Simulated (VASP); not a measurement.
# MgCd2S3: single point with PBE

The system is MgCd2S3.

```
Mg Cd S
1.0
    -2.06927    2.06927    8.74179
     2.06927   -2.06927    8.74179
     2.06927    2.06927   -8.74179
Mg Cd S
1 2 3
Direct
  0.00000 0.00000 0.00000
  0.33615 0.33615 0.00000
  0.66385 0.66385 0.00000
  0.25000 0.75000 0.50000
  0.57747 0.07747 0.50000
  0.92253 0.42253 0.50000
```

* Program: VASP 6.6.1
* Task: single point
* Functional: PBE
* Potentials or basis: VASP PAW PBE potentials, release 64 (Mg, Cd, S)
* Cutoff: 520 eV
* k mesh: 6 × 6 × 6
* Occupations: gaussian, width 0.1 eV
* Spin: no spin polarisation
* Dipole correction: no
* Further INCAR settings: ALGO = Normal; EDIFF = 1e-06; NBANDS = 31

```yaml
Pressure: 0.3 GPa
Largest_force: 0.044 eV/Å
Band_gap_on_the_k_mesh: 1.66 eV
```

Forces in eV/Å, atoms in the order of the input:
```
Mg   0.000  0.000  0.000
Cd   0.000  0.000 -0.003
Cd   0.000  0.000  0.003
S    0.000  0.000  0.000
S    0.000  0.000 -0.044
S    0.000  0.000  0.044
```

Levels at points of the mesh, in eV from the valence-band top:
```csv
k point,band 19,band 20,band 21,band 22,band 23,band 24,band 25,band 26
"(0.00, 0.00, 0.00)",-1.10,-0.10,0.00,0.00,1.66,4.16,4.19,4.68
"(0.50, 0.00, 0.00)",-0.98,-0.60,-0.54,-0.45,3.36,4.08,4.99,6.19
"(0.50, 0.50, 0.00)",-1.79,-1.77,-1.55,-1.52,3.65,4.33,4.75,4.89
"(0.50, 0.50, 0.50)",-0.67,-0.67,-0.26,-0.26,2.89,3.40,3.81,4.75
```

It took 5.8 min on 1 thread of Intel(R) Xeon(R) 6975P-C (Granite Rapids), with other jobs on the host, peak memory 0.72 GiB.

A k mesh can miss the band edges.
